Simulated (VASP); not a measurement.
# ScGe4 in VASP: further runs

The runs below take ScGe4 through single point, with PBE.

Everything below comes from runs of VASP 6.6.1. Logs are shortened: lines on timing, memory, paths and dates and some standing lists are left out, and cuts for length are marked.

## 1. The cell of the first run

The typed cell holds 10 atoms: a = 6.000 Å, b = 6.000 Å, c = 5.795 Å, α = 90.00°, β = 90.00°, γ = 90.00°.

The cell was generated, and may not be a known phase.

## 2. Single point, PBE

INCAR

```
SYSTEM = ScGe4
ALGO = Normal
EDIFF = 1E-6
ENCUT = 520
GGA = PE
ISIF = 2
ISMEAR = 0
LASPH = .True.
LCHARG = .False.
LREAL = .False.
LWAVE = .False.
NBANDS = 78
NELM = 100
PREC = Accurate
SIGMA = 0.1
```

KPOINTS

```
k-points
0
Gamma
  4 4 4
  0 0 0
```

POSCAR

```
ScGe4
1.0
    5.9995911468      0.0000000000      0.0000000000
    0.0000000000      5.9995911468      0.0000000000
    0.0000000000      0.0000000000      5.7946635892
Sc Ge
2 8
Direct
    0.0000000000      0.0000000000      0.2500000000
    0.0000000000      0.0000000000      0.7500000000
    0.2871185111      0.7120614078      0.9999746581
    0.7128814889      0.7120614078      0.4999746581
    0.7120614078      0.7128814889      0.0000253419
    0.2879385922      0.2871185111      0.0000253419
    0.7120614078      0.2871185111      0.5000253419
    0.2871185111      0.2879385922      0.4999746581
    0.2879385922      0.7128814889      0.5000253419
    0.7128814889      0.2879385922      0.9999746581
```

Potentials or basis: VASP PAW PBE potentials, release 64 (Sc_sv, Ge_d).

Launch:

```bash
$ cat potpaw_PBE.64/Sc_sv/POTCAR potpaw_PBE.64/Ge_d/POTCAR > POTCAR
$ mpirun -np 1 vasp_std > vasp.out
```

OUTCAR:

```text
SYSTEM = ScGe4
   EDIFF = 1E-6
   ENCUT = 520
   GGA = PE
   ISIF = 2
   ISMEAR = 0
   LASPH = .True.
   LREAL = .False.
   NELM = 100
   PREC = Accurate

 ion  position               nearest neighbor table
   1  0.000  0.000  0.250-   4 2.84   5 2.84   6 2.84   8 2.84   7 2.84   3 2.84   9 2.84  10 2.84
                             2 2.90   2 2.90
   2  0.000  0.000  0.750-   3 2.84   7 2.84   9 2.84  10 2.84   4 2.84   8 2.84   5 2.84   6 2.84
                             1 2.90   1 2.90
   3  0.287  0.712  1.000-   5 2.55   6 2.55   2 2.84   1 2.84   9 2.90   9 2.90
   4  0.713  0.712  0.500-   7 2.55   9 2.55   1 2.84   2 2.84   5 2.90   5 2.90
   5  0.712  0.713  0.000-   3 2.55  10 2.55   1 2.84   2 2.84   4 2.90   4 2.90
   6  0.288  0.287  0.000-   3 2.55  10 2.55   1 2.84   2 2.84   8 2.90   8 2.90
   7  0.712  0.287  0.500-   4 2.55   8 2.55   2 2.84   1 2.84  10 2.90  10 2.90
   8  0.287  0.288  0.500-   7 2.55   9 2.55   1 2.84   2 2.84   6 2.90   6 2.90
   9  0.288  0.713  0.500-   4 2.55   8 2.55   2 2.84   1 2.84   3 2.90   3 2.90
  10  0.713  0.288  1.000-   5 2.55   6 2.55   2 2.84   1 2.84   7 2.90   7 2.90

  LATTYP: Found a simple tetragonal cell.
 ALAT       =     5.9995911468
 C/A-ratio  =     0.9658430795

  Lattice vectors:

 A1 = (   5.9995911468,   0.0000000000,   0.0000000000)
 A2 = (   0.0000000000,   5.9995911468,   0.0000000000)
 A3 = (   0.0000000000,   0.0000000000,   5.7946635892)

Analysis of symmetry for initial positions (statically):
=====================================================================
 Subroutine PRICEL returns:
 Original cell was already a primitive cell.

 Routine SETGRP: Setting up the symmetry group for a
 simple tetragonal supercell.

 Subroutine GETGRP returns: Found  8 space group operations
 (whereof  4 operations were pure point group operations)
 out of a pool of 16 trial point group operations.

The static configuration has the point symmetry S_4 .
 The point group associated with its full space group is D_2d.

Analysis of symmetry for dynamics (positions and initial velocities):
=====================================================================
 Subroutine PRICEL returns:
 Original cell was already a primitive cell.

 Routine SETGRP: Setting up the symmetry group for a
 simple tetragonal supercell.

 Subroutine GETGRP returns: Found  8 space group operations
 (whereof  4 operations were pure point group operations)
 out of a pool of 16 trial point group operations.

The dynamic configuration has the point symmetry S_4 .
 The point group associated with its full space group is D_2d.

 Subroutine INISYM returns: Found  8 space group operations
 (whereof  4 operations are pure point group operations),
 and found     1 'primitive' translations

----------------------------------------------------------------------------------------

                                     Primitive cell

  volume of cell :     208.5795

  direct lattice vectors                    reciprocal lattice vectors
     5.999591147  0.000000000  0.000000000     0.166678024  0.000000000  0.000000000
     0.000000000  5.999591147  0.000000000     0.000000000  0.166678024  0.000000000
     0.000000000  0.000000000  5.794663589     0.000000000  0.000000000  0.172572572

  length of vectors
     5.999591147  5.999591147  5.794663589     0.166678024  0.166678024  0.172572572

  position of ions in fractional coordinates (direct lattice)
     0.000000000  0.000000000  0.250000000
     0.000000000  0.000000000  0.750000000
     0.287118511  0.712061408  0.999974658
     0.712881489  0.712061408  0.499974658
     0.712061408  0.712881489  0.000025342
     0.287938592  0.287118511  0.000025342
     0.712061408  0.287118511  0.500025342
     0.287118511  0.287938592  0.499974658
     0.287938592  0.712881489  0.500025342
     0.712881489  0.287938592  0.999974658

  ion indices of the primitive-cell ions
   primitive index   ion index
                 1           1
                 2           2
                 3           3
                 4           4
                 5           5
                 6           6
                 7           7
                 8           8
                 9           9
                10          10

----------------------------------------------------------------------------------------

 KPOINTS: k-points

Automatic generation of k-mesh.
 Grid dimensions read from file:
 generate k-points for:    4    4    4

 Generating k-lattice:

  Cartesian coordinates                     Fractional coordinates (reciprocal lattice)
     0.041669506  0.000000000  0.000000000     0.250000000  0.000000000  0.000000000
     0.000000000  0.041669506  0.000000000     0.000000000  0.250000000  0.000000000
     0.000000000  0.000000000  0.043143143     0.000000000  0.000000000  0.250000000

  Length of vectors
     0.041669506  0.041669506  0.043143143

  Shift w.r.t. Gamma in fractional coordinates (k-lattice)
     0.000000000  0.000000000  0.000000000

 Subroutine IBZKPT returns following result:
 ===========================================

 Found     18 irreducible k-points:

 Following reciprocal coordinates:
            Coordinates               Weight
  0.000000  0.000000  0.000000      1.000000
  0.250000  0.000000  0.000000      4.000000
  0.500000  0.000000  0.000000      2.000000
  0.250000  0.250000  0.000000      4.000000
  0.500000  0.250000  0.000000      4.000000
  0.500000  0.500000  0.000000      1.000000
[... 10 lines left out ...]
  0.500000  0.250000  0.500000      4.000000
  0.500000  0.500000  0.500000      1.000000
   k-points           NKPTS =     18   k-points in BZ     NKDIM =     18   number of bands    NBANDS=     78
   number of dos      NEDOS =    301   number of ions     NIONS =     10
   total plane-waves  NPLWV = 110592
   dimension x,y,z NGX =    48 NGY =   48 NGZ =   48
   dimension x,y,z NGXF=    96 NGYF=   96 NGZF=   96
   ions per type =               2   8
   NGX,Y,Z   is equivalent  to a cutoff of  13.30, 13.30, 13.77 a.u.
   NGXF,Y,Z  is equivalent  to a cutoff of  26.60, 26.60, 27.54 a.u.
 SYSTEM =  ScGe4
   PREC   = accura    normal or accurate (medium, high low for compatibility)
   ISTART =      0    job   : 0-new  1-cont  2-samecut
   ICHARG =      2    charge: 1-file 2-atom 10-const
   ISPIN  =      1    spin polarized calculation?
   LNONCOLLINEAR =      F non collinear calculations
   LSORBIT =      F    spin-orbit coupling
   LASPH  =      T    aspherical Exc in radial PAW
   ENCUT  =  520.0 eV  38.22 Ry    6.18 a.u.  11.16 11.16 10.77*2*pi/ulx,y,z
   NELM   =    100;   NELMIN=  2; NELMDL= -5     # of ELM steps
   EDIFF  = 0.1E-05   stopping-criterion for ELM
   LREAL  =      F    real-space projection
   EDIFFG = 0.1E-04   stopping-criterion for IOM
   NSW    =      0    number of steps for IOM
   IBRION =     -1    ionic relax: 0-MD 1-quasi-New 2-CG
   NFREE  =      0    steps in history (QN), initial steepest desc. (CG)
   ISIF   =      2    stress and relaxation
   ISYM   =      2    0-nonsym 1-usesym 2-fastsym
   POTIM  = 0.5000    time-step for ionic-motion
   TEBEG  =    0.0;   TEEND  =   0.0 temperature during run
   PSTRESS=    0.0 pullay stress
   NELECT =     134.0000    total number of electrons
   NUPDOWN=      -1.0000    fix difference up-down
   EMIN   =  10.00;   EMAX   =-10.00  energy-range for DOS
   EFERMI =   0.00;   METHOD = LEGACY
   ISMEAR =     0;   SIGMA  =   0.10  broadening in eV -4-tet -1-fermi 0-gaus
   EFERMI_NEDOS =   21; number of points for ismear=-14 and -15
   IALGO  =     38    algorithm
   IMIX   =      4    mixing-type and parameters
     AMIX     =   0.40;   BMIX     =  1.00
     AMIX_MAG =   1.60;   BMIX_MAG =  1.00
  volume/ion in A,a.u.               =      20.86       140.76
  Fermi-wavevector in a.u.,A,eV,Ry     =   1.412600  2.669427 27.149599  1.995439
  Thomas-Fermi vector in A             =   2.534332
   LORBIT       =      0    0 simple, 1 ext, 2 COOP (PROOUT), +10 PAW based schemes
   GGA     = PE    functional components
   LHFCALC =     F    Hartree Fock is set to
   AEXX    =    0.0000 exact exchange contribution
   IVDW    =     0    specifies the selected vdW correction
   LEPSILON=     F    determine dielectric tensor
   LRPA    =     F    only Hartree local field effects (RPA)
 non-spin polarized calculation
 Gauss-broadening in eV      SIGMA  =   0.10
  energy-cutoff  :      520.00
  volume of cell :      208.58
 maximum number of plane-waves:      5664
 NGX is ok and might be reduce to    48

 number of electron     134.0000110 magnetization

 Free energy of the ion-electron system (eV)
  ---------------------------------------------------
  ext. energy  EPLUGINS =         0.00000000
  ---------------------------------------------------
  free energy    TOTEN  =       -50.11781327 eV

  energy without entropy =      -50.09834474  energy(sigma->0) =      -50.10807900

 E-fermi :   5.1164     XC(G=0): -10.5511

 val. band max:        5.0485056587   @ k =   0.5000   0.0000   0.0000
 cond. band min:       5.1285682551   @ k =   0.5000   0.5000   0.2500
 fundamental gap:      0.0800625965
 Fermi energy:         5.1164006635

 k-point     1 :       0.0000    0.0000    0.0000
  band No.  band energies     occupation
      1     -44.1252      2.00000
      2     -44.0430      2.00000
      3     -23.1305      2.00000
      4     -22.8058      2.00000
      5     -22.8058      2.00000
      6     -22.7207      2.00000
[... 70 lines left out ...]
     77       9.3897      0.00000
     78       9.4632      0.00000

 k-point     2 :       0.2500    0.0000    0.0000
  band No.  band energies     occupation
      1     -44.1252      2.00000
      2     -44.0430      2.00000
      3     -23.1305      2.00000
      4     -22.8060      2.00000
      5     -22.8058      2.00000
      6     -22.7207      2.00000
[... 70 lines left out ...]
     77       8.6513      0.00000
     78       8.9874      0.00000
[... 1213 lines left out ...]
     77       8.3791      0.00000
     78       8.3956      0.00000

 k-point    18 :       0.5000    0.5000    0.5000
  band No.  band energies     occupation
      1     -44.0843      2.00000
      2     -44.0843      2.00000
      3     -22.8181      2.00000
      4     -22.8181      2.00000
      5     -22.7636      2.00000
      6     -22.7636      2.00000
[... 70 lines left out ...]
     77       7.1100      0.00000
     78       7.1100      0.00000

------------------------ aborting loop because EDIFF is reached ----------------------------------------

  FORCE on cell =-STRESS in cart. coord.  units (eV):
  Direction    XX          YY          ZZ          XY          YZ          ZX
  --------------------------------------------------------------------------------------
  -------------------------------------------------------------------------------------
  Total        0.5518762      0.5518762      0.1020280      0.0000000      0.0000000      0.0000000
  in kB        4.2391692      4.2391692      0.7837152      0.0000000      0.0000000      0.0000000
  external PRESSURE =       3.0873512 kB  Pullay stress =       0.0000000 kB

 VOLUME and BASIS-vectors are now :
 -----------------------------------------------------------------------------
  energy-cutoff  :      520.00
  volume of cell :      208.58
      direct lattice vectors                 reciprocal lattice vectors
     5.999591147  0.000000000  0.000000000     0.166678024  0.000000000  0.000000000
     0.000000000  5.999591147  0.000000000     0.000000000  0.166678024  0.000000000
     0.000000000  0.000000000  5.794663589     0.000000000  0.000000000  0.172572572

 POSITION                                       TOTAL-FORCE (eV/Angst)
 -----------------------------------------------------------------------------------
      0.00000      0.00000      1.44867         0.000000      0.000000     -0.000000
      0.00000      0.00000      4.34600         0.000000      0.000000     -0.000000
      1.72259      4.27208      5.79452         0.010687     -0.009022      0.000240
      4.27700      4.27208      2.89718        -0.010687     -0.009022      0.000240
      4.27208      4.27700      0.00015        -0.009022     -0.010687     -0.000240
      1.72751      1.72259      0.00015         0.009022      0.010687     -0.000240
      4.27208      1.72259      2.89748        -0.009022      0.010687     -0.000240
      1.72259      1.72751      2.89718         0.010687      0.009022      0.000240
      1.72751      4.27700      2.89748         0.009022     -0.010687     -0.000240
      4.27700      1.72751      5.79452        -0.010687      0.009022      0.000240
 -----------------------------------------------------------------------------------
    total drift:                                0.000000      0.000000     -0.000000

  FREE ENERGIE OF THE ION-ELECTRON SYSTEM (eV)
  ---------------------------------------------------
  free  energy   TOTEN  =       -50.1178132747 eV

  energy  without entropy=      -50.0983447350  energy(sigma->0) =      -50.10807900
```

Wall time 5 min (1 thread of Intel Xeon Platinum 8259CL at 2.50GHz (Skylake/Cascade Lake), shared host); peak memory 0.45 GiB.

Results:

```yaml
Free_energy: -50.1178 eV
Pressure: 0.3 GPa
Largest_force: 0.014 eV/Å
Band_gap_on_the_k_mesh: zero (bands 67 and 68 overlap by 2.24 eV)
```

Forces in eV/Å, atoms in the order of the input:
```
Sc   0.000  0.000  0.000
Sc   0.000  0.000  0.000
Ge   0.011 -0.009  0.000
Ge  -0.011 -0.009  0.000
Ge  -0.009 -0.011  0.000
Ge   0.009  0.011  0.000
Ge  -0.009  0.011  0.000
Ge   0.011  0.009  0.000
Ge   0.009 -0.011  0.000
Ge  -0.011  0.009  0.000
```

## 3. Single point, PBE, collinear spin

INCAR

```
PREC = Accurate ; ENCUT = 520
EDIFF = 1E-6 ; ISMEAR = 0
SIGMA = 0.1 ; LREAL = F
LASPH = T ; NELM = 150
ALGO = Normal ; ISIF = 2
LWAVE = F ; LCHARG = T
ISPIN = 2 ; MAGMOM = 1 0 0 0 0
LORBIT = 11 ; LMAXMIX = 4
GGA = PE ; LELF = T
LVHAR = T ; NBANDS = 46
```

KPOINTS

```
regular mesh
0
Gamma
  4 4 6
```

POSCAR

```
ScGe4
1.0
    5.9995911468      0.0000000000      0.0000000000
    0.0000000000      5.9995911468      0.0000000000
    0.0000000000      0.0000000000      2.8973317946
Sc Ge
1 4
Direct
    0.0000000000      0.0000000000      0.5000000000
    0.2875285517      0.7124714483      0.0000000000
    0.7124714483      0.7124714483      0.0000000000
    0.2875285517      0.2875285517      0.0000000000
    0.7124714483      0.2875285517      0.0000000000
```

Potentials or basis: VASP PAW PBE potentials, release 64 (Sc_sv, Ge_d).

Launch:

```bash
$ cat potpaw_PBE.64/Sc_sv/POTCAR potpaw_PBE.64/Ge_d/POTCAR > POTCAR
$ mpirun -np 1 vasp_std > vasp.out
```

Run time: 3 min. Hardware: 1 thread of Intel Xeon Platinum 8259CL at 2.50GHz (Skylake/Cascade Lake), shared host; peak memory 0.37 GiB.

It converged, with:

| Item | Value |
| --- | --- |
| Free energy | -25.0483 eV |
| Pressure | 0.7 GPa |
| Largest force | 0.010 eV/Å |
| Net moment | 0.00 μB per cell |
| Valence electrons inside the program's atomic spheres | Sc 9.54; Ge 12.29 |

Forces in eV/Å, atoms in the order of the input:
```
Sc   0.000  0.000  0.000
Ge  -0.007  0.007  0.000
Ge   0.007  0.007  0.000
Ge  -0.007 -0.007  0.000
Ge   0.007 -0.007  0.000
```

Levels at points of the mesh, in eV from the Fermi level:
Spin up:
```
           k point  band 32  band 33  band 34  band 35  band 36  band 37
(0.00, 0.00, 0.00)    -1.98     0.00     2.42     2.70     3.16     3.16
(0.50, 0.00, 0.00)    -0.74    -0.69     0.69     2.97     3.06     3.20
(0.50, 0.50, 0.00)    -0.36    -0.36     0.00     1.04     1.04     3.03
(0.00, 0.00, 0.50)    -2.10    -1.57    -1.34    -1.34    -0.97     1.64
(0.50, 0.00, 0.50)    -2.24    -0.62    -0.60     0.13     2.06     2.17
(0.50, 0.50, 0.50)    -2.04    -0.50    -0.50     0.90     1.17     2.28
```
Spin down:
| k point | band 32 | band 33 | band 34 | band 35 | band 36 | band 37 |
| --- | --- | --- | --- | --- | --- | --- |
| (0.00, 0.00, 0.00) | -1.98 | 0.00 | 2.42 | 2.70 | 3.16 | 3.16 |
| (0.50, 0.00, 0.00) | -0.74 | -0.69 | 0.69 | 2.97 | 3.06 | 3.20 |
| (0.50, 0.50, 0.00) | -0.36 | -0.36 | 0.00 | 1.04 | 1.04 | 3.03 |
| (0.00, 0.00, 0.50) | -2.10 | -1.57 | -1.34 | -1.34 | -0.97 | 1.64 |
| (0.50, 0.00, 0.50) | -2.24 | -0.62 | -0.60 | 0.13 | 2.06 | 2.17 |
| (0.50, 0.50, 0.50) | -2.04 | -0.50 | -0.50 | 0.90 | 1.17 | 2.28 |

Caveat: the k points lie up to 0.36 Å⁻¹ apart.

The gap in the log of VASP goes by the Fermi energy; the results here count the filled bands.